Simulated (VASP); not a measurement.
SiIrO:

```
Si Ir O
1.0
     2.71752    0.00000    0.00000
     0.00000    3.77040    0.00000
    -0.54643    0.00000    3.75435
Si Ir O
1 1 1
Cartesian
  1.0676 1.8852 1.1780
  1.3805 0.0000 2.4667
  2.4405 1.8852 0.1097
```

- Program: VASP 6.6.1
- Task: relaxation of cell and atoms
- Functional: PBE
- Potentials or basis: VASP PAW PBE potentials, release 64 (Si, Ir_sv_GW, O)
- Cutoff: 600 eV
- k mesh: 6 × 4 × 4
- Occupations: gaussian, width 0.1 eV
- Spin: no spin polarisation

At the start: pressure 4.1 GPa; volume 12.82 Å³/atom.

Question: How do energy, volume and symmetry change on relaxing?

Answer: Over 20 steps the energy falls by 169.5 meV/atom and the volume is 13.81 Å³/atom (+7.7 %); space group Pm (No. 6, to 0.05 Å).

The path:
```csv
step,energy change (eV),largest force (eV/Å),pressure (GPa),volume (Å³)
1,0.0000,0.3290,4.11,38.47
2,-0.1737,0.9925,-4.20,40.27
3,-0.2046,1.4486,-9.03,41.53
4,-0.2819,1.4017,-7.46,41.39
5,-0.3695,1.3178,-4.26,41.07
6,-0.3483,1.1610,4.11,40.21
7,-0.3974,1.2278,-1.11,40.77
8,-0.4611,0.7303,0.80,40.56
9,-0.4823,0.4670,3.04,40.34
10,-0.4950,0.1373,0.75,40.86
11,-0.4967,0.1097,-0.46,41.15
12,-0.4992,0.1094,-0.28,41.17
13,-0.5009,0.2954,0.04,41.19
14,-0.5027,0.2479,0.12,41.20
15,-0.5066,0.1441,0.37,41.24
16,-0.5060,0.3043,0.91,41.30
17,-0.5077,0.1691,0.62,41.27
18,-0.5085,0.0526,0.03,41.41
19,-0.5085,0.0559,-0.05,41.42
20,-0.5086,0.0273,-0.05,41.43
```

Final structure:
```
CELL_PARAMETERS angstrom
2.64026 0.00000 -0.23042
0.00000 3.46749 0.00000
-0.86814 0.00000 4.60141
ATOMIC_POSITIONS crystal
Si 0.48208 0.50000 0.30299
Ir 0.64998 0.00000 0.63290
O 0.86794 0.50000 0.06411
```

Caveat: the k points lie up to 0.45 Å⁻¹ apart in the final cell; an odd number of electrons without spin polarisation forces a metal; a magnetic or distorted state may lie lower.

Cost: the PBE cell relaxation behind this (3 atoms in its input) needed 3.9 min of wall time on one MPI rank of Intel Xeon Platinum 8488C (Sapphire Rapids). Command: `mpirun -np 1 vasp_std > vasp.out`. The host was shared, so the time is rough.
